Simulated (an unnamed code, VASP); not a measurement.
# Two plane-wave programs on Al3In2As5

```
Al In As
1.0
    -2.08533    2.08533   14.79195
     2.08533   -2.08533   14.79195
     2.08533    2.08533  -14.79195
Al In As
3 2 5
Direct
  0.04711 0.54711 0.50000
  0.45289 0.95289 0.50000
  0.25000 0.75000 0.50000
  0.85148 0.35148 0.50000
  0.64852 0.14852 0.50000
  0.59341 0.59341 0.00000
  0.00000 0.00000 0.00000
  0.40659 0.40659 0.00000
  0.79635 0.79635 0.00000
  0.20365 0.20365 0.00000
```

Alike in both runs: functional PBE; k mesh 10 × 10 × 10; occupations gaussian, width 0.02 eV; no spin polarisation.

The unnamed code relaxed the structure, and its values are those at the end. VASP's run is a single point on that final structure, the one shown.

|  | VASP | unnamed code |
| --- | --- | --- |
| version | VASP 6.6.1 | unnamed code |
| potentials or method | VASP PAW PBE potentials, release 64 (Al, In_d, As) | scalar-relativistic, plane waves, PAW |
| plane-wave cutoff (eV) | 520 | 420 |
| valence electrons in the cell | 60 | 110 |

```csv
,VASP,unnamed code,unnamed code less VASP
gap on the k mesh at the Fermi level (eV),0.69,0.68,-0.003
least direct gap on the mesh (eV),0.69,0.68,-0.003
pressure (GPa),0.1,0.0,-0.10
```

VASP's potentials hold 60 valence electrons a cell and the unnamed code's 110, so a difference there can come from the potentials and not from the codes.

Cost of the runs:

- unnamed code: 140 s of wall time on 4 threads of an Intel Xeon Platinum 8259CL (Skylake/Cascade Lake), started by `dft run input.yaml --threads 4 --pin off --max-ram 8192MiB --backend cpu --events-out ev --progress --plain --runs-dir out`.

Each run was timed once on a host shared with other jobs, which can slow it. The unnamed code's time covers its whole relaxation, of 4 steps. The unnamed code was a development build. These times show the scale of the cost.
